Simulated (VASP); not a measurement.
# KTaO3 (P4/mmm) in VASP: settings compared

KTaO3 is run at these levels: r2SCAN, HSE06; tasks: single point.

All numbers are computed with VASP 6.6.1; they aren't measurements. Logs are shortened: lines on timing, memory, paths and dates and some standing lists are left out, and cuts for length are marked.

### Step 1. The cell of the first run

The structure is tetragonal, space group P4/mmm (No. 123). Conventional cell: a = 3.990 Å, b = 3.990 Å, c = 4.150 Å, α = 90.00°, β = 90.00°, γ = 90.00°. K (site symmetry 4/mmm) has 12 O at 2.82 to 2.88 Å and 8 Ta at 3.50 Å within 3.7 Å. Within 2.6 Å of Ta (site symmetry 4/mmm) lie 6 O at 2.00 to 2.07 Å. O (site symmetry 4/mmm) has 2 Ta at 2.07 Å within 2.7 Å. Within 2.6 Å of O (site symmetry mmm) lie 2 Ta at 2.00 Å.

### Step 2. Single point, r2SCAN (uniaxial z strain +4.0%)

POSCAR

```
KTaO3
1.0
    3.9901311030      0.0000000000      0.0000000000
    0.0000000000      3.9901311030      0.0000000000
    0.0000000000      0.0000000000      4.1497363471
K Ta O
1 1 3
Direct
    0.0000000000      0.0000000000      0.0000000000
    0.5000000000      0.5000000000      0.5000000000
    0.5000000000      0.5000000000      0.0000000000
    0.5000000000      0.0000000000      0.5000000000
    0.0000000000      0.5000000000      0.5000000000
```

INCAR.step1

```
SYSTEM = KTaO3
PREC = Accurate
ENCUT = 770
ISMEAR = 0
SIGMA = 0.01
LREAL = .FALSE.
LASPH = .TRUE.
NELM = 120
NBANDS = 28
GGA = PE
ALGO = Normal
EDIFF = 1E-5
LWAVE = .TRUE.
LCHARG = .FALSE.
GGA_COMPAT = .FALSE.
```

INCAR.step2

```
SYSTEM = KTaO3
PREC = Accurate
ENCUT = 770
EDIFF = 1E-6
ISMEAR = 0
SIGMA = 0.01
LREAL = .FALSE.
LASPH = .TRUE.
NELM = 120
ALGO = Normal
ISIF = 2
LWAVE = .FALSE.
LCHARG = .FALSE.
METAGGA = R2SCAN
LMIXTAU = .TRUE.
NBANDS = 28
ISTART = 1
GGA_COMPAT = .FALSE.
```

KPOINTS

```
regular mesh
0
G
  6 6 6
  0 0 0
```

Potentials or basis: VASP PAW PBE potentials, release 64 (K_sv, Ta_sv_GW, O).

The run is started by

```
$ cat potpaw_PBE.64/K_sv/POTCAR potpaw_PBE.64/Ta_sv_GW/POTCAR potpaw_PBE.64/O/POTCAR > POTCAR
$ cp INCAR.step1 INCAR
$ mpirun -np 1 vasp_std > vasp.out
$ cp INCAR.step2 INCAR
$ mpirun -np 1 vasp_std > vasp.out
```

OUTCAR:

```text
SYSTEM = KTaO3
   PREC = Accurate
   ENCUT = 770
   EDIFF = 1E-6
   ISMEAR = 0
   LREAL = .FALSE.
   LASPH = .TRUE.
   NELM = 120
   ISIF = 2
   METAGGA = R2SCAN
   ISTART = 1

 ion  position               nearest neighbor table
   1  0.000  0.000  0.000-   3 2.82   3 2.82   3 2.82   3 2.82   5 2.88   4 2.88   5 2.88   5 2.88
                             5 2.88   4 2.88   4 2.88   4 2.88   2 3.50   2 3.50   2 3.50   2 3.50
   2  0.500  0.500  0.500-   4 2.00   5 2.00   4 2.00   5 2.00   3 2.07   3 2.07   1 3.50   1 3.50
                             1 3.50   1 3.50   1 3.50   1 3.50   1 3.50   1 3.50
   3  0.500  0.500  0.000-   2 2.07   2 2.07   1 2.82   1 2.82   1 2.82   1 2.82
   4  0.500  0.000  0.500-   2 2.00   2 2.00   1 2.88   1 2.88   1 2.88   1 2.88
   5  0.000  0.500  0.500-   2 2.00   2 2.00   1 2.88   1 2.88   1 2.88   1 2.88

  LATTYP: Found a simple tetragonal cell.
 ALAT       =     3.9901311030
 C/A-ratio  =     1.0400000000

  Lattice vectors:

 A1 = (   3.9901311030,   0.0000000000,   0.0000000000)
 A2 = (   0.0000000000,   3.9901311030,   0.0000000000)
 A3 = (   0.0000000000,   0.0000000000,   4.1497363471)

Analysis of symmetry for initial positions (statically):
=====================================================================
 Subroutine PRICEL returns:
 Original cell was already a primitive cell.

 Routine SETGRP: Setting up the symmetry group for a
 simple tetragonal supercell.

 Subroutine GETGRP returns: Found 16 space group operations
 (whereof 16 operations were pure point group operations)
 out of a pool of 16 trial point group operations.

The static configuration has the point symmetry D_4h.

Analysis of symmetry for dynamics (positions and initial velocities):
=====================================================================
 Subroutine PRICEL returns:
 Original cell was already a primitive cell.

 Routine SETGRP: Setting up the symmetry group for a
 simple tetragonal supercell.

 Subroutine GETGRP returns: Found 16 space group operations
 (whereof 16 operations were pure point group operations)
 out of a pool of 16 trial point group operations.

The dynamic configuration has the point symmetry D_4h.

 Subroutine INISYM returns: Found 16 space group operations
 (whereof 16 operations are pure point group operations),
 and found     1 'primitive' translations

----------------------------------------------------------------------------------------

                                     Primitive cell

  volume of cell :      66.0686

  direct lattice vectors                    reciprocal lattice vectors
     3.990131103  0.000000000  0.000000000     0.250618332  0.000000000  0.000000000
     0.000000000  3.990131103  0.000000000     0.000000000  0.250618332  0.000000000
     0.000000000  0.000000000  4.149736347     0.000000000  0.000000000  0.240979165

  length of vectors
     3.990131103  3.990131103  4.149736347     0.250618332  0.250618332  0.240979165

  position of ions in fractional coordinates (direct lattice)
     0.000000000  0.000000000  0.000000000
     0.500000000  0.500000000  0.500000000
     0.500000000  0.500000000  0.000000000
     0.500000000  0.000000000  0.500000000
     0.000000000  0.500000000  0.500000000

  ion indices of the primitive-cell ions
   primitive index   ion index
                 1           1
                 2           2
                 3           3
                 4           4
                 5           5

----------------------------------------------------------------------------------------

 KPOINTS: regular mesh

Automatic generation of k-mesh.
 Grid dimensions read from file:
 generate k-points for:    6    6    6

 Generating k-lattice:

  Cartesian coordinates                     Fractional coordinates (reciprocal lattice)
     0.041769722  0.000000000  0.000000000     0.166666667  0.000000000  0.000000000
     0.000000000  0.041769722  0.000000000     0.000000000  0.166666667  0.000000000
     0.000000000  0.000000000  0.040163194     0.000000000  0.000000000  0.166666667

  Length of vectors
     0.041769722  0.041769722  0.040163194

  Shift w.r.t. Gamma in fractional coordinates (k-lattice)
     0.000000000  0.000000000  0.000000000

 Subroutine IBZKPT returns following result:
 ===========================================

 Found     40 irreducible k-points:

 Following reciprocal coordinates:
            Coordinates               Weight
  0.000000  0.000000  0.000000      1.000000
  0.166667  0.000000  0.000000      4.000000
  0.333333  0.000000  0.000000      4.000000
  0.500000  0.000000  0.000000      2.000000
  0.166667  0.166667  0.000000      4.000000
  0.333333  0.166667  0.000000      8.000000
[... 16 lines left out ...]
  0.333333  0.000000  0.333333      8.000000
  0.500000  0.000000  0.333333      4.000000
 [... further k-points ...]
   k-points           NKPTS =     40   k-points in BZ     NKDIM =     40   number of bands    NBANDS=     28
   number of dos      NEDOS =    301   number of ions     NIONS =      5
   total plane-waves  NPLWV =  51840
   dimension x,y,z NGX =    36 NGY =   36 NGZ =   40
   dimension x,y,z NGXF=    72 NGYF=   72 NGZF=   80
   ions per type =               1   1   3
   NGX,Y,Z   is equivalent  to a cutoff of  15.00, 15.00, 16.02 a.u.
   NGXF,Y,Z  is equivalent  to a cutoff of  30.00, 30.00, 32.05 a.u.
 SYSTEM =  KTaO3
   PREC   = accura    normal or accurate (medium, high low for compatibility)
   ISTART =      1    job   : 0-new  1-cont  2-samecut
   ICHARG =      0    charge: 1-file 2-atom 10-const
   ISPIN  =      1    spin polarized calculation?
   LNONCOLLINEAR =      F non collinear calculations
   LSORBIT =      F    spin-orbit coupling
   LASPH  =      T    aspherical Exc in radial PAW
   ENCUT  =  770.0 eV  56.59 Ry    7.52 a.u.   9.03  9.03  9.39*2*pi/ulx,y,z
   NELM   =    120;   NELMIN=  2; NELMDL=  0     # of ELM steps
   EDIFF  = 0.1E-05   stopping-criterion for ELM
   LREAL  =      F    real-space projection
   EDIFFG = 0.1E-04   stopping-criterion for IOM
   NSW    =      0    number of steps for IOM
   IBRION =     -1    ionic relax: 0-MD 1-quasi-New 2-CG
   NFREE  =      0    steps in history (QN), initial steepest desc. (CG)
   ISIF   =      2    stress and relaxation
   ISYM   =      2    0-nonsym 1-usesym 2-fastsym
   POTIM  = 0.5000    time-step for ionic-motion
   TEBEG  =    0.0;   TEEND  =   0.0 temperature during run
   PSTRESS=    0.0 pullay stress
   NELECT =      40.0000    total number of electrons
   NUPDOWN=      -1.0000    fix difference up-down
   EMIN   =  10.00;   EMAX   =-10.00  energy-range for DOS
   EFERMI =   0.00;   METHOD = LEGACY
   ISMEAR =     0;   SIGMA  =   0.01  broadening in eV -4-tet -1-fermi 0-gaus
   EFERMI_NEDOS =   21; number of points for ismear=-14 and -15
   IALGO  =     38    algorithm
   IMIX   =      4    mixing-type and parameters
     AMIX     =   0.40;   BMIX     =  1.00
     AMIX_MAG =   1.60;   BMIX_MAG =  1.00
  volume/ion in A,a.u.               =      13.21        89.17
  Fermi-wavevector in a.u.,A,eV,Ry     =   1.384937  2.617151 26.096645  1.918049
  Thomas-Fermi vector in A             =   2.509394
   LORBIT       =      0    0 simple, 1 ext, 2 COOP (PROOUT), +10 PAW based schemes
   METAGGA = R2SCAN    functional components
   LHFCALC =     F    Hartree Fock is set to
   AEXX    =    0.0000 exact exchange contribution
   IVDW    =     0    specifies the selected vdW correction
   LEPSILON=     F    determine dielectric tensor
   LRPA    =     F    only Hartree local field effects (RPA)
 non-spin polarized calculation
 Gauss-broadening in eV      SIGMA  =   0.01
  energy-cutoff  :      770.00
  volume of cell :       66.07
 maximum number of plane-waves:      3239
   NGX = 19   NGY = 19   NGZ = 19

 number of electron      40.0000003 magnetization

 Free energy of the ion-electron system (eV)
  ---------------------------------------------------
  ext. energy  EPLUGINS =         0.00000000
  ---------------------------------------------------
  free energy    TOTEN  =       -89.68988009 eV

  energy without entropy =      -89.68988009  energy(sigma->0) =      -89.68988009

 E-fermi :   2.7562     XC(G=0): -11.4210

 val. band max:        2.5255172528   @ k =   0.5000   0.5000   0.5000
 cond. band min:       4.9846447782   @ k =   0.0000   0.0000   0.0000
 fundamental gap:      2.4591275254
 Fermi energy:         2.7561864258

 k-point     1 :       0.0000    0.0000    0.0000
  band No.  band energies     occupation
      1     -67.2880      2.00000
      2     -32.9206      2.00000
      3     -32.9206      2.00000
      4     -32.8777      2.00000
      5     -25.9693      2.00000
      6     -15.9929      2.00000
[... 20 lines left out ...]
     27      11.0483      0.00000
     28      11.2548      0.00000

 k-point     2 :       0.1667    0.0000    0.0000
  band No.  band energies     occupation
      1     -67.2878      2.00000
      2     -32.9455      2.00000
      3     -32.9197      2.00000
      4     -32.8768      2.00000
      5     -25.9634      2.00000
      6     -15.8886      2.00000
[... 20 lines left out ...]
     27      11.4424      0.00000
     28      11.6307      0.00000

 k-point     3 :       0.3333    0.0000    0.0000
  band No.  band energies     occupation
      1     -67.2875      2.00000
      2     -32.9946      2.00000
      3     -32.9180      2.00000
      4     -32.8751      2.00000
      5     -25.9516      2.00000
      6     -15.8126      2.00000
[... 20 lines left out ...]
     27      12.2856      0.00000
     28      13.0081      0.00000

 k-point     4 :       0.5000    0.0000    0.0000
  band No.  band energies     occupation
      1     -67.2873      2.00000
      2     -33.0189      2.00000
      3     -32.9172      2.00000
      4     -32.8742      2.00000
      5     -25.9458      2.00000
      6     -15.8060      2.00000
[... 578 lines left out ...]
     27      12.2877      0.00000
     28      12.7967      0.00000

 k-point    23 :       0.3333    0.0000    0.3333
  band No.  band energies     occupation
      1     -67.2873      2.00000
      2     -32.9928      2.00000
      3     -32.9182      2.00000
      4     -32.9166      2.00000
      5     -25.9434      2.00000
      6     -15.7214      2.00000
[... 20 lines left out ...]
     27      13.2194      0.00000
     28      13.7503      0.00000

 k-point    24 :       0.5000    0.0000    0.3333
  band No.  band energies     occupation
      1     -67.2871      2.00000
      2     -33.0169      2.00000
      3     -32.9172      2.00000
      4     -32.9158      2.00000
      5     -25.9393      2.00000
      6     -15.6906      2.00000
[... 20 lines left out ...]
     27      13.6832      0.00000
     28      13.9700      0.00000

 [... further k-points ...]
[... 5 lines left out ...]
  --------------------------------------------------------------------------------------
  -------------------------------------------------------------------------------------
  Total       -1.1903212     -1.1903212     -6.1866473      0.0000000      0.0000000      0.0000000
  in kB      -28.8655563    -28.8655563   -150.0275794      0.0000000      0.0000000      0.0000000
  external PRESSURE =     -69.2528973 kB  Pullay stress =       0.0000000 kB

 VOLUME and BASIS-vectors are now :
 -----------------------------------------------------------------------------
  energy-cutoff  :      770.00
  volume of cell :       66.07
      direct lattice vectors                 reciprocal lattice vectors
     3.990131103  0.000000000  0.000000000     0.250618332  0.000000000  0.000000000
     0.000000000  3.990131103  0.000000000     0.000000000  0.250618332  0.000000000
     0.000000000  0.000000000  4.149736347     0.000000000  0.000000000  0.240979165

 POSITION                                       TOTAL-FORCE (eV/Angst)
 -----------------------------------------------------------------------------------
      0.00000      0.00000      0.00000         0.000000      0.000000      0.000000
      1.99507      1.99507      2.07487         0.000000      0.000000      0.000000
      1.99507      1.99507      0.00000         0.000000      0.000000      0.000000
      1.99507      0.00000      2.07487         0.000000      0.000000      0.000000
      0.00000      1.99507      2.07487         0.000000      0.000000      0.000000
 -----------------------------------------------------------------------------------
    total drift:                                0.000000      0.000000      0.000000

  FREE ENERGIE OF THE ION-ELECTRON SYSTEM (eV)
  ---------------------------------------------------
  free  energy   TOTEN  =       -89.6898800871 eV

  energy  without entropy=      -89.6898800871  energy(sigma->0) =      -89.68988009
```

Wall time 4.4 min (1 thread of Intel Xeon Platinum 8488C (Sapphire Rapids), shared host); peak memory 0.32 GiB.

Results:

```
Free energy            : -89.6899 eV
Pressure               : -6.9 GPa
Band gap on the k mesh : 2.46 eV (least direct gap 3.09 eV)
```

Levels at points of the mesh, in eV from the valence-band top:
```csv
k point,band 18,band 19,band 20,band 21,band 22,band 23
"(0.00, 0.00, 0.00)",-0.70,-0.63,-0.63,2.46,2.46,2.51
"(0.50, 0.00, 0.00)",-1.39,-0.92,-0.81,2.61,5.29,5.29
"(0.50, 0.50, 0.00)",-1.16,-1.16,-0.11,5.33,5.33,6.65
"(0.00, 0.00, 0.50)",-1.55,-0.98,-0.98,2.62,4.82,4.82
"(0.50, 0.00, 0.50)",-1.60,-1.58,-0.05,4.86,5.32,6.31
"(0.50, 0.50, 0.50)",-0.08,0.00,0.00,6.43,6.43,6.75
```

Caveat: the cell differs from its parent crystal (uniaxial z strain +4.0%); the stress differs along the axes, from -15 to -3 GPa; the PAW data sets were made with another functional, which shifts forces and pressure a little; spin-orbit coupling is left out, which moves the levels of the heavy elements. A k mesh can miss the band edges.

(Continued in part 2 of 2.)
